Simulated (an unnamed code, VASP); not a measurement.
Two plane-wave programs on MnHg

```
Hg Mn
1.0
     3.31500    0.00000    0.00000
     0.00000    3.31500    0.00000
     0.00000    0.00000    3.31500
Hg Mn
1 1
Direct
  0.00000 0.00000 0.00000
  0.50000 0.50000 0.50000
```

Alike in both runs: task single point; functional PBE; k mesh 7 × 7 × 7; occupations fermi-dirac, width 0.05 eV; collinear spin; fixed moment 5 μB.

|  | VASP | unnamed code |
| --- | --- | --- |
| version | VASP 6.6.1 | unnamed code |
| potentials or method | VASP PAW PBE potentials, release 64 (Hg_sv_GW, Mn_sv) | unnamed-code PAW |
| plane-wave cutoff (eV) | 680 | 420 |
| valence electrons in the cell | 35 | 35 |

VASP gave:

| Quantity | Value |
| --- | --- |
| pressure (GPa) | 9.4 |
| net moment per atom (μB) | 2.50 |
| size of the moment on the site where the two differ most (μB) | 4.09 |

Question: What did the unnamed code give for the same quantities?

Answer: Pressure (GPa): 9.8; net moment per atom (μB): 2.50; size of the moment on the site where the two differ most (μB): 4.42.

Site moments also hang on the region over which each program counts them. The functional is the same, so the differences come from potentials, cutoffs and numerics.

Spin-orbit coupling is off throughout.

Cost of the runs:

- unnamed code: 0.67 s of wall time on 2 threads of an Intel Xeon Platinum 8488C (Sapphire Rapids), started by `dft run input.yaml --threads 2 --pin off --max-ram 5632MiB --backend cpu --events-out ev --progress --plain --runs-dir out`.

Each time is that of a single run on a host shared with other jobs, which can slow it. A time includes anything else that the run computed. The unnamed code was a development build. These times show the scale of the cost.
